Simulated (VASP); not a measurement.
# Si (P6_3/mmc) in VASP: notebook, part 2 of 2

VASP 6.6.1. Earlier steps stand in the parts before.

## 4. Single point, r2SCAN (strain -0.015 along x and y, +0.000 along z)

File POSCAR:

```
Si
1.0
    2.5996069485      0.0000000000      0.0000000000
   -1.2998034743      2.2513256572      0.0000000000
    0.0000000000      0.0000000000      4.5531575356
Si
2
Direct
    0.3333333333      0.6666666667      0.2500000000
    0.6666666667      0.3333333333      0.7500000000
```

File INCAR.step1:

```
SYSTEM = Si
PREC = Accurate ; ENCUT = 520
ISMEAR = 0 ; SIGMA = 0.15
LREAL = .False. ; LASPH = .True.
NELM = 80 ; NBANDS = 11
GGA = PE ; ALGO = Normal
EDIFF = 1E-4 ; LWAVE = .True.
LCHARG = .False.
```

File INCAR.step2:

```
SYSTEM = Si
PREC = Accurate ; ENCUT = 520
EDIFF = 1E-6 ; ISMEAR = 0
SIGMA = 0.15 ; LREAL = .False.
LASPH = .True. ; NELM = 80
ALGO = Normal ; ISIF = 2
LWAVE = .False. ; LCHARG = .True.
METAGGA = R2SCAN ; LMIXTAU = .True.
LELF = .True. ; LVHAR = .True.
NBANDS = 11 ; ISTART = 1
```

File KPOINTS:

```
regular mesh
0
Gamma
  24 24 14
  0 0 0
```

Potentials or basis: VASP PAW PBE potentials, release 64 (Si).

Command:

```bash
cat potpaw_PBE.64/Si/POTCAR > POTCAR
cp INCAR.step1 INCAR
mpirun -np 1 vasp_std > vasp.out
cp INCAR.step2 INCAR
mpirun -np 1 vasp_std > vasp.out
```

OUTCAR:

```text
SYSTEM = Si
   PREC = Accurate
   ENCUT = 520
   EDIFF = 1E-6
   ISMEAR = 0
   LREAL = .False.
   LASPH = .True.
   NELM = 80
   ISIF = 2
   METAGGA = R2SCAN
   ISTART = 1

 ion  position               nearest neighbor table
   1  0.333  0.667  0.250-   2 2.73   2 2.73   2 2.73   2 2.73   2 2.73   2 2.73
   2  0.667  0.333  0.750-   1 2.73   1 2.73   1 2.73   1 2.73   1 2.73   1 2.73

  LATTYP: Found a hexagonal cell.
 ALAT       =     2.5996069485
 C/A-ratio  =     1.7514792143

  Lattice vectors:

[... 526 lines left out ...]
------------------------ aborting loop because EDIFF is reached ----------------------------------------

  FORCE on cell =-STRESS in cart. coord.  units (eV):
  Direction    XX          YY          ZZ          XY          YZ          ZX
  --------------------------------------------------------------------------------------
  -------------------------------------------------------------------------------------
  Total        0.6955259      0.6955259      0.1450014     -0.0000000      0.0000000      0.0000000
  in kB       41.8181842     41.8181842      8.7181449     -0.0000000      0.0000000      0.0000000
  external PRESSURE =      30.7848378 kB  Pullay stress =       0.0000000 kB

 VOLUME and BASIS-vectors are now :
 -----------------------------------------------------------------------------
  energy-cutoff  :      520.00
  volume of cell :       26.65
      direct lattice vectors                 reciprocal lattice vectors
     2.599606948  0.000000000  0.000000000     0.384673537  0.222091370  0.000000000
    -1.299803474  2.251325657  0.000000000     0.000000000  0.444182740  0.000000000
     0.000000000  0.000000000  4.553157536     0.000000000  0.000000000  0.219627806

 POSITION                                       TOTAL-FORCE (eV/Angst)
 -----------------------------------------------------------------------------------
     -0.00000      1.50088      1.13829        -0.000000      0.000000      0.000000
      1.29980      0.75044      3.41487         0.000000     -0.000000      0.000000
 -----------------------------------------------------------------------------------
    total drift:                                0.000000     -0.000000      0.000000

  FREE ENERGIE OF THE ION-ELECTRON SYSTEM (eV)
  ---------------------------------------------------
  free  energy   TOTEN  =       -16.1327628255 eV

  energy  without entropy=      -16.1246768457  energy(sigma->0) =      -16.12871984
```

OUTCAR.step1:

```text
SYSTEM = Si
   PREC = Accurate
   ENCUT = 520
   ISMEAR = 0
   LREAL = .False.
   LASPH = .True.
[... 561 lines left out ...]
     -0.00000      1.50088      1.13829        -0.000000      0.000000      0.000000
      1.29980      0.75044      3.41487         0.000000      0.000000      0.000000
 -----------------------------------------------------------------------------------
    total drift:                                0.000000     -0.000000      0.000000

  FREE ENERGIE OF THE ION-ELECTRON SYSTEM (eV)
  ---------------------------------------------------
  free  energy   TOTEN  =        -9.7867675205 eV

  energy  without entropy=       -9.7778751931  energy(sigma->0) =       -9.78232136
```

Run time: 4.2 min. Hardware: 1 thread of Intel Xeon Platinum 8488C (Sapphire Rapids), shared host; peak memory 0.22 GiB.

Results:

```yaml
Free_energy: -16.1328 eV
Pressure: 3.1 GPa
Band_gap_on_the_k_mesh: zero (bands 4 and 5 overlap by 14.79 eV)
```

Stress tensor (GPa, compression positive):
```
4.18 0.00 0.00
0.00 4.18 0.00
0.00 0.00 0.87
```

Caveat: the cell differs from its parent crystal (strain -0.015 along x and y, +0.000 along z); the cell stands under pressure; the PAW data sets were made with another functional, which shifts forces and pressure a little.

## 5. Single point, r2SCAN (strain +0.000 along x and y, -0.015 along z)

File POSCAR:

```
Si
1.0
    2.6391948715      0.0000000000      0.0000000000
   -1.3195974358      2.2856098043      0.0000000000
    0.0000000000      0.0000000000      4.4848601726
Si
2
Direct
    0.3333333333      0.6666666667      0.2500000000
    0.6666666667      0.3333333333      0.7500000000
```

File INCAR.step1:

```
ALGO = Normal ; EDIFF = 1E-4
ENCUT = 520 ; GGA = PE
ISMEAR = 0 ; LASPH = True
LCHARG = False ; LREAL = False
LWAVE = True ; NBANDS = 11
NELM = 100 ; PREC = Accurate
SIGMA = 0.15
```

File INCAR.step2:

```
ALGO = Normal ; EDIFF = 1E-7
ENCUT = 520 ; ISIF = 2
ISMEAR = 0 ; ISTART = 1
LASPH = True ; LCHARG = False
LMIXTAU = True ; LREAL = False
LWAVE = False ; METAGGA = R2SCAN
NBANDS = 11 ; NELM = 100
PREC = Accurate ; SIGMA = 0.15
```

File KPOINTS:

```
k-points
0
Gamma
  24 24 14
```

Potentials or basis: VASP PAW PBE potentials, release 64 (Si).

Command:

```bash
cat potpaw_PBE.64/Si/POTCAR > POTCAR
cp INCAR.step1 INCAR
mpirun -np 1 vasp_std > vasp.out
cp INCAR.step2 INCAR
mpirun -np 1 vasp_std > vasp.out
```

OUTCAR:

```text
EDIFF = 1E-7
   ENCUT = 520
   ISIF = 2
   ISMEAR = 0
   ISTART = 1
   LASPH = True
   LREAL = False
   METAGGA = R2SCAN
   NELM = 100
   PREC = Accurate

 ion  position               nearest neighbor table
   1  0.333  0.667  0.250-   2 2.71   2 2.71   2 2.71   2 2.71   2 2.71   2 2.71
   2  0.667  0.333  0.750-   1 2.71   1 2.71   1 2.71   1 2.71   1 2.71   1 2.71

  LATTYP: Found a hexagonal cell.
 ALAT       =     2.6391948715
 C/A-ratio  =     1.6993289207

  Lattice vectors:

 A1 = (   2.6391948715,   0.0000000000,   0.0000000000)
 A2 = (  -1.3195974358,   2.2856098043,   0.0000000000)
 A3 = (   0.0000000000,   0.0000000000,   4.4848601726)

Analysis of symmetry for initial positions (statically):
=====================================================================
 Subroutine PRICEL returns:
 Original cell was already a primitive cell.

 Routine SETGRP: Setting up the symmetry group for a
 hexagonal supercell.

 Subroutine GETGRP returns: Found 24 space group operations
 (whereof 12 operations were pure point group operations)
 out of a pool of 24 trial point group operations.

The static configuration has the point symmetry D_3d.
 The point group associated with its full space group is D_6h.

Analysis of symmetry for dynamics (positions and initial velocities):
=====================================================================
 Subroutine PRICEL returns:
 Original cell was already a primitive cell.

 Routine SETGRP: Setting up the symmetry group for a
 hexagonal supercell.

 Subroutine GETGRP returns: Found 24 space group operations
 (whereof 12 operations were pure point group operations)
 out of a pool of 24 trial point group operations.

The dynamic configuration has the point symmetry D_3d.
 The point group associated with its full space group is D_6h.

 Subroutine INISYM returns: Found 24 space group operations
 (whereof 12 operations are pure point group operations),
 and found     1 'primitive' translations

[... 119 lines left out ...]
   METAGGA = R2SCAN    functional components
   LHFCALC =     F    Hartree Fock is set to
   AEXX    =    0.0000 exact exchange contribution
   IVDW    =     0    specifies the selected vdW correction
   LEPSILON=     F    determine dielectric tensor
   LRPA    =     F    only Hartree local field effects (RPA)
 non-spin polarized calculation
 Gauss-broadening in eV      SIGMA  =   0.15
  energy-cutoff  :      520.00
  volume of cell :       27.05
 maximum number of plane-waves:       762
 NGX is ok and might be reduce to    20

 number of electron       8.0000001 magnetization

 Free energy of the ion-electron system (eV)
  ---------------------------------------------------
  ext. energy  EPLUGINS =         0.00000000
  ---------------------------------------------------
  free energy    TOTEN  =       -16.14275910 eV

  energy without entropy =      -16.13522214  energy(sigma->0) =      -16.13899062

 E-fermi :  11.1441     XC(G=0): -12.2664

 val. band max:       11.1432963937   @ k =   0.3750   0.2083   0.0000
 cond. band min:      11.1454487203   @ k =   0.2500   0.1667   0.3571
 fundamental gap:      0.0021523265
 Fermi energy:        11.1441498383

 k-point     1 :       0.0000    0.0000    0.0000
  band No.  band energies     occupation
      1      -4.9129      2.00000
      2       2.2899      2.00000
      3       2.9928      2.00000
      4      21.1828      0.00000
      5      21.1828      0.00000
      6      22.3233      0.00000
      7      22.3233      0.00000
      8      22.7917      0.00000
      9      22.9635      0.00000
     10      25.8561      0.00000
     11      26.7539      0.00000
[... 309 lines left out ...]
 k-point    24 :       0.4583    0.0417    0.0000
  band No.  band energies     occupation
      1       1.7640      2.00000
      2       3.0454      2.00000
      3       8.7821      2.00000
      4       9.0910      2.00000
      5      10.1165      2.00000
      6      11.1217      1.16730
      7      14.4725      0.00000
      8      18.5446      0.00000
      9      20.4481      0.00000
     10      22.3407      0.00000
     11      24.8774      0.00000

 [... further k-points ...]

------------------------ aborting loop because EDIFF is reached ----------------------------------------

  FORCE on cell =-STRESS in cart. coord.  units (eV):
  Direction    XX          YY          ZZ          XY          YZ          ZX
  --------------------------------------------------------------------------------------
  -------------------------------------------------------------------------------------
  Total        0.1489464      0.1489464      0.3206185     -0.0000000     -0.0000000      0.0000000
  in kB        8.8210061      8.8210061     18.9878893     -0.0000000     -0.0000000      0.0000000
  external PRESSURE =      12.2099672 kB  Pullay stress =       0.0000000 kB

 VOLUME and BASIS-vectors are now :
 -----------------------------------------------------------------------------
  energy-cutoff  :      520.00
  volume of cell :       27.05
      direct lattice vectors                 reciprocal lattice vectors
     2.639194871  0.000000000  0.000000000     0.378903434  0.218760000  0.000000000
    -1.319597436  2.285609804  0.000000000     0.000000000  0.437519999  0.000000000
     0.000000000  0.000000000  4.484860173     0.000000000  0.000000000  0.222972392

 POSITION                                       TOTAL-FORCE (eV/Angst)
 -----------------------------------------------------------------------------------
     -0.00000      1.52374      1.12122        -0.000000      0.000000      0.000000
      1.31960      0.76187      3.36365         0.000000     -0.000000      0.000000
 -----------------------------------------------------------------------------------
    total drift:                               -0.000000      0.000000     -0.000000

  FREE ENERGIE OF THE ION-ELECTRON SYSTEM (eV)
  ---------------------------------------------------
  free  energy   TOTEN  =       -16.1427590956 eV

  energy  without entropy=      -16.1352221436  energy(sigma->0) =      -16.13899062
```

OSZICAR.step1:

```text
N       E                     dE             d eps       ncg     rms          rms(c)
DAV:   1     0.583708171026E+01    0.58371E+01   -0.35203E+03 10744   0.617E+02
DAV:   2    -0.943834145493E+01   -0.15275E+02   -0.14630E+02 14060   0.856E+01
DAV:   3    -0.985480338577E+01   -0.41646E+00   -0.41241E+00 13959   0.113E+01
DAV:   4    -0.985625063120E+01   -0.14472E-02   -0.14470E-02 12957   0.839E-01
DAV:   5    -0.985625552169E+01   -0.48905E-05   -0.48889E-05 13459   0.453E-02    0.429E+00
DAV:   6    -0.982778298416E+01    0.28473E-01   -0.75203E-03 12325   0.415E-01    0.238E+00
DAV:   7    -0.981145994181E+01    0.16323E-01   -0.14661E-02 11829   0.577E-01    0.159E-01
DAV:   8    -0.981133827617E+01    0.12167E-03   -0.18502E-04 14162   0.953E-02    0.167E-02
DAV:   9    -0.981133821638E+01    0.59783E-07   -0.32783E-06  7186   0.111E-02
   1 F= -.98113382E+01 E0= -.98071795E+01  d E =-.831744E-02
```

It took 4.7 min on 1 thread of Intel Xeon Platinum 8488C (Sapphire Rapids), shared host; peak memory 0.23 GiB.

Results:

| Property | Result |
| --- | --- |
| Free energy | -16.1428 eV |
| Pressure | 1.2 GPa |
| Band gap on the k mesh | zero (bands 4 and 5 overlap by 14.23 eV) |

Caveat: the cell differs from its parent crystal (strain +0.000 along x and y, -0.015 along z); the PAW data sets were made with another functional, which shifts forces and pressure a little.

## 6. Single point, r2SCAN (strain -0.015 along x and y, +0.015 along z)

File POSCAR:

```
Si
1.0
    2.5996069485      0.0000000000      0.0000000000
   -1.2998034743      2.2513256572      0.0000000000
    0.0000000000      0.0000000000      4.6214548986
Si
2
Direct
    0.3333333333      0.6666666667      0.2500000000
    0.6666666667      0.3333333333      0.7500000000
```

File INCAR.step1:

```
SYSTEM = Si
PREC = Accurate
ENCUT = 520
ISMEAR = 0
SIGMA = 0.15
LREAL = .FALSE.
LASPH = .TRUE.
NELM = 60
NBANDS = 11
GGA = PE
ALGO = Normal
EDIFF = 1E-4
LWAVE = .TRUE.
LCHARG = .FALSE.
```

File INCAR.step2:

```
SYSTEM = Si
PREC = Accurate
ENCUT = 520
EDIFF = 1E-7
ISMEAR = 0
SIGMA = 0.15
LREAL = .FALSE.
LASPH = .TRUE.
NELM = 60
ALGO = Normal
ISIF = 2
LWAVE = .FALSE.
LCHARG = .FALSE.
METAGGA = R2SCAN
LMIXTAU = .TRUE.
NBANDS = 11
ISTART = 1
```

File KPOINTS:

```
regular mesh
0
G
  24 24 14
  0 0 0
```

Potentials or basis: VASP PAW PBE potentials, release 64 (Si).

Command:

```bash
cat potpaw_PBE.64/Si/POTCAR > POTCAR
cp INCAR.step1 INCAR
mpirun -np 1 vasp_std > vasp.out
cp INCAR.step2 INCAR
mpirun -np 1 vasp_std > vasp.out
```

Run time: 4.7 min. Hardware: 1 thread of Intel Xeon Platinum 8488C (Sapphire Rapids), shared host; peak memory 0.22 GiB.

It converged, with:

| Property | Result |
| --- | --- |
| Free energy | -16.1331 eV |
| Pressure | 1.7 GPa |
| Band gap on the k mesh | zero (bands 4 and 5 overlap by 14.26 eV) |

Stress tensor (GPa, compression positive):
```
 2.86  0.00  0.00
 0.00  2.86  0.00
 0.00  0.00 -0.47
```

Levels at points of the mesh, in eV from the Fermi level:
```tsv
k point	band 2	band 3	band 4	band 5	band 6	band 7
(0.00, 0.00, 0.00)	-9.53	-8.33	10.34	10.65	10.94	10.94
(0.50, 0.00, 0.00)	-8.40	-2.59	-1.83	-1.79	-0.22	4.80
(0.00, 0.00, 0.50)	-14.27	-0.35	-0.35	12.36	12.36	12.36
(0.50, 0.00, 0.50)	-7.19	-6.46	-6.46	5.85	5.85	6.34
```

Caveat: the cell differs from its parent crystal (strain -0.015 along x and y, +0.015 along z); the PAW data sets were made with another functional, which shifts forces and pressure a little.

## 7. The runs side by side

```tsv
cell	gap on the mesh (eV)	pressure (GPa)
a = 2.560, b = 2.560, c = 4.690 Å, angles 90.0, 90.0, 120.0°, 2 atoms	none	3.9
a = 2.639, b = 2.639, c = 4.417 Å, angles 90.0, 90.0, 120.0°, 2 atoms	none	2.7
a = 2.600, b = 2.600, c = 4.553 Å, angles 90.0, 90.0, 120.0°, 2 atoms	none	3.1
a = 2.639, b = 2.639, c = 4.485 Å, angles 90.0, 90.0, 120.0°, 2 atoms	none	1.2
a = 2.600, b = 2.600, c = 4.621 Å, angles 90.0, 90.0, 120.0°, 2 atoms	none	1.7
```

Alike in all rows: task single point; level r2SCAN; potentials or basis VASP PAW PBE potentials, release 64 (Si); no spin polarisation; k mesh 24 × 24 × 14; cutoff (eV) 520; smearing gaussian 0.15 eV.

Caveats: the PAW data sets were made with another functional, which shifts forces and pressure a little; the stress differs along the axes, from 0 to 6 GPa (at least some runs); the cell stands under pressure (at least some runs).

Absolute energies hang on the potentials; compare differences alone.
